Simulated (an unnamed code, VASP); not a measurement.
## One calculation of MgO, two programs

INCAR

```
SYSTEM = MgO
  PREC = Accurate
  ENCUT = 840
  EDIFF = 1E-6
  ISMEAR = 0
  SIGMA = 0.05
  LREAL = .FALSE.
  LASPH = .TRUE.
  NELM = 120
  ALGO = Normal
  ISIF = 2
  LWAVE = .FALSE.
  LCHARG = .FALSE.
  NBANDS = 60
  GGA_COMPAT = .FALSE.
```

KPOINTS

```
Automatic mesh
0
G
  9 9 2
  0 0 0
```

File POSCAR:

```
MgO
1.0
    2.1351500000     -2.1351500000      0.0000000000
    2.1351500000      0.0000000000     -2.1351500000
    9.6953005384      9.6953005384      9.6953005384
Mg O
6 6
Direct
    0.6666666667      0.6666666667      0.0367042086
    0.0000000000      0.0000000000      0.7707883805
    0.3333333333      0.3333333333      0.1835210430
    0.6666666667      0.6666666667      0.4771547117
    0.0000000000      0.0000000000      0.3303378773
    0.3333333333      0.3333333333      0.6239715461
    0.6666666667      0.6666666667      0.2569294602
    0.0000000000      0.0000000000      0.1101126258
    0.3333333333      0.3333333333      0.4037462945
    0.6666666667      0.6666666667      0.6973799633
    1.0000000000      1.0000000000      0.5505631289
    0.3333333333      0.3333333333      0.8441967976
```

Input for the unnamed code:

```yaml
crystal:
  lattice:
    - [2.13515, -2.13515, 0.0]
    - [2.13515, 0.0, -2.13515]
    - [9.6953005384, 9.6953005384, 9.6953005384]
  atoms:
    - { symbol: Mg, position: [0.6666666667, 0.6666666667, 0.0367042086] }
    - { symbol: Mg, position: [0.0, 0.0, 0.7707883805] }
    - { symbol: Mg, position: [0.3333333333, 0.3333333333, 0.183521043] }
    - { symbol: Mg, position: [0.6666666667, 0.6666666667, 0.4771547117] }
    - { symbol: Mg, position: [0.0, 0.0, 0.3303378773] }
    - { symbol: Mg, position: [0.3333333333, 0.3333333333, 0.6239715461] }
    - { symbol: O, position: [0.6666666667, 0.6666666667, 0.2569294602] }
    - { symbol: O, position: [0.0, 0.0, 0.1101126258] }
    - { symbol: O, position: [0.3333333333, 0.3333333333, 0.4037462945] }
    - { symbol: O, position: [0.6666666667, 0.6666666667, 0.6973799633] }
    - { symbol: O, position: [1.0, 1.0, 0.5505631289] }
    - { symbol: O, position: [0.3333333333, 0.3333333333, 0.8441967976] }
basis:
  ecutwfc: 420
kpoints:
  mp_grid: { grid: [9, 9, 2] }
hamiltonian:
  xc: lda
scf:
  occupations: { method: gaussian, width: 0.05 }
output:
  forces: true
  stress: true
  eigenvalues: true
```

Alike in both runs: task single point; functional LDA; k mesh 9 × 9 × 2; occupations gaussian, width 0.05 eV; no spin polarisation.

|  | VASP | unnamed code |
| --- | --- | --- |
| version | VASP 6.6.1 | unnamed code |
| potentials or method | VASP PAW LDA potentials, release 64 (Mg_sv, O) | scalar-relativistic, plane waves, PAW |
| plane-wave cutoff (eV) | 840 | 420 |
| valence electrons in the cell | 96 | 96 |

The unnamed code gave:

```
gap on the k mesh at the Fermi level (eV)                     : none
pressure (GPa)                                                : -10.2
traceless stress, the component that is largest in VASP (GPa) : -1.98
rms of the force components (eV/Å)                            : 0.427
```

Q: Which values does VASP return?

A: gap on the k mesh at the Fermi level (eV): none; pressure (GPa): -9.9; traceless stress, the component that is largest in VASP (GPa): -1.99; rms of the force components (eV/Å): 0.427.

LDA's correlation is that of Perdew and Zunger in VASP and of Perdew and Wang (1992) in the unnamed code. Atom by atom the forces differ by 0.011 eV/Å (rms over components). A gap of «none» marks a metal or a gap that the smearing closes.

Time and hardware:

|  | unnamed code | VASP |
| --- | --- | --- |
| wall time | 8.7 s | not given |
| run on | 2 threads | 1 core |
| processor | Arm Neoverse V2 | Intel Xeon Platinum 8375C (Ice Lake) |
| launch command | `dft run input.yaml --threads 2 --pin off --max-ram 5120MiB --backend cpu --events-out ev --progress --plain --runs-dir out` | `mpirun -np 1 vasp_std > vasp.out` |

Each time is that of a single run on a shared host, so it is rough. A time includes anything else that the run computed. The unnamed code was a development build.
